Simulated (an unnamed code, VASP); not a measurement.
# Two plane-wave programs on SrNb

```
Sr Nb
1.0
     3.80574    0.00000    0.00000
    -1.90287    3.29587    0.00000
     0.00000    0.00000   15.69512
Sr Nb
3 3
Direct
  0.00000 0.00000 0.22931
  0.66667 0.33333 0.00000
  0.00000 0.00000 0.77069
  0.00000 0.00000 0.50000
  0.66667 0.33333 0.40161
  0.66667 0.33333 0.59839
```

Change from the starting cell: species swapped into the LiMg type (P-6m2, No. 187).

Alike in both runs: functional PBE; k mesh 12 × 12 × 2; occupations gaussian, width 0.1 eV; no spin polarisation.

The unnamed code relaxed the structure, and its values are those at the end. VASP's run is a single point on that final structure, the one shown.

|  | VASP | unnamed code |
| --- | --- | --- |
| version | VASP 6.6.1 | unnamed code |
| potentials or method | VASP PAW PBE potentials, release 64 (Sr_sv, Nb_sv) | scalar-relativistic, plane waves, PAW |
| plane-wave cutoff (eV) | 520 | 420 |
| valence electrons in the cell | 69 | 69 |

```csv
,VASP,unnamed code,unnamed code less VASP
gap on the k mesh at the Fermi level (eV),none,none,-
pressure (GPa),0.0,0.0,+0.03
rms of the force components (eV/Å),0.008,0.000,-0.0073
```

A gap of «none» marks a metal or a gap that the smearing closes. With one functional, cell and mesh, what is left measures potentials, basis and numerics.

Time and hardware:

|  | unnamed code | VASP |
| --- | --- | --- |
| wall time | 235 s | not given |
| run on | 1 thread | 1 core |
| processor | Arm Neoverse N1 | Intel Xeon Platinum 8259CL (Skylake/Cascade Lake) |
| launch command | `dft run input.yaml --threads 1 --pin off --max-ram 2560MiB --backend cpu --events-out ev --progress --plain --runs-dir out` | `mpirun -np 1 vasp_std > vasp.out` |

Each run was timed once on a shared host, so it is rough. The unnamed code's time covers its whole relaxation, of 5 steps. The unnamed code was a development build.
